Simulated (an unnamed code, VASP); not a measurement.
# ZnSnN2 in VASP and in the unnamed code

Contents of INCAR:

```
PREC = Accurate
ENCUT = 600
EDIFF = 1E-6
ISMEAR = 1
SIGMA = 0.2
LREAL = False
LASPH = True
NELM = 120
ALGO = Normal
ISIF = 2
LWAVE = False
LCHARG = True
GGA = PS
LELF = True
LVHAR = True
NBANDS = 26
GGA_COMPAT = False
```

File KPOINTS:

```
Automatic mesh
0
Gamma
  6 6 6
```

Contents of POSCAR:

```
ZnSnN2
1.0
    1.6938911208      0.9779684946      5.4691800158
   -1.6938911208      0.9779684946      5.4691800158
    0.0000000000     -1.9559369891      5.4691800158
Zn Sn N
1 1 2
Direct
    1.0054824419      0.0054824419      0.0054824419
    0.4950926469      0.4950926469      0.4950926469
    0.3722977454      0.3722977454      0.3722977454
    0.8771271658      0.8771271658      0.8771271658
```

Input for the unnamed code:

```yaml
crystal:
  lattice:
    - [1.6938911208, 0.9779684946, 5.4691800158]
    - [-1.6938911208, 0.9779684946, 5.4691800158]
    - [0.0, -1.9559369891, 5.4691800158]
  atoms:
    - { symbol: Zn, position: [1.0054824419, 0.0054824419, 0.0054824419] }
    - { symbol: Sn, position: [0.4950926469, 0.4950926469, 0.4950926469] }
    - { symbol: "N", position: [0.3722977454, 0.3722977454, 0.3722977454] }
    - { symbol: "N", position: [0.8771271658, 0.8771271658, 0.8771271658] }
kpoints:
  mp_grid: { grid: [6, 6, 6] }
hamiltonian:
  xc: pbesol
scf:
  occupations: { method: methfessel_paxton, width: 0.2 }
  n_extra_bands: 5
output:
  forces: true
  stress: true
  eigenvalues: true
```

Alike in both runs: task single point; functional PBEsol; k mesh 6 × 6 × 6; occupations methfessel-paxton of order 1, width 0.2 eV; no spin polarisation.

```csv
,VASP,unnamed code
version,VASP 6.6.1,unnamed code
potentials or method,"VASP PAW PBE potentials, release 64 (Zn, Sn_d, N)",plane waves
plane-wave cutoff (eV),600,420
valence electrons in the cell,36,36
```

The unnamed code gave:

```
pressure (GPa)                                                : -0.7
traceless stress, the component that is largest in VASP (GPa) : 0.29
rms of the force components (eV/Å)                            : 0.074
```

**Question.** Which values does VASP return?

**Answer.** Pressure (GPa): -0.5; traceless stress, the component that is largest in VASP (GPa): 0.29; rms of the force components (eV/Å): 0.073.

VASP's potentials were made for PBE, not for PBEsol. Atom by atom the forces differ by 0.004 eV/Å (rms over components).

The k mesh is coarse, so the values compare programs but aren't converged.

Run times:

|  | VASP | unnamed code |
| --- | --- | --- |
| wall time | not given | 1.2 s |
| run on | 1 core | 4 threads |
| processor | Intel Xeon 8481C | not recorded |
| launch command | `mpirun -np 1 vasp_std > vasp.out` | `dft run input.yaml --threads 4 --pin off --max-ram 3686MiB --backend cpu --events-out ev --progress --plain --runs-dir out` |

Each time is that of a single run on a shared host, so it is rough. A time includes anything else that the run computed. The unnamed code was a development build.
